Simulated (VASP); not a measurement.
Runs of VASP 6.6.1 on AgRh4. The structure is that of space group Im-3m (No. 229), or close to it. The cells are those of the table. The cell was generated, and may not be a known phase.

```csv
task,cell,k mesh,cutoff (eV),gap on the mesh (eV),pressure (GPa),relaxed volume (Å³/atom)
relaxation of cell and atoms,"relaxed from a = 4.560 Å, angles 109.5°, 5 atoms",6 × 6 × 6,600,none,0.0,18.85
single point,"a = 4.966 Å, angles 109.5°, 5 atoms",6 × 6 × 6,520,none,-0.1,-
single point,"a = 4.965 Å, angles 109.5°, 5 atoms",10 × 10 × 10,520,none,-0.1,-
relaxation of cell and atoms,"relaxed from a = 4.966 Å, angles 109.5°, 5 atoms",10 × 10 × 10,600,none,0.0,18.82
single point,"a = 4.560 Å, angles 109.5°, 5 atoms",6 × 6 × 6,520,none,(a),-
```

Alike in all rows: level PBE; potentials or basis VASP PAW PBE potentials, release 64 (Ag, Rh_pv); no spin polarisation; smearing gaussian 0.1 eV.

Fill in the values left out.

(a) 63.8.

Caveats: the volume moved by over 15 % at a fixed basis, so the end points are rough (at least some runs); the cell stands under pressure (at least some runs).

A k mesh can miss the band edges, and the runs leave out spin-orbit coupling on Ag, Rh.

A gap of «none» marks levels without a gap at the run's occupations.

Wall times with 5 atoms in the input: PBE single point (3 runs), 63 s to 3.7 min each; PBE cell relaxation (2 runs), 6.7 to 12 min each. They ran on one MPI rank of Intel Xeon Platinum 8259CL (Skylake/Cascade Lake). Launch command: `mpirun -np 1 vasp_std > vasp.out`. This isn't a like-for-like benchmark. The hosts were shared with other jobs.
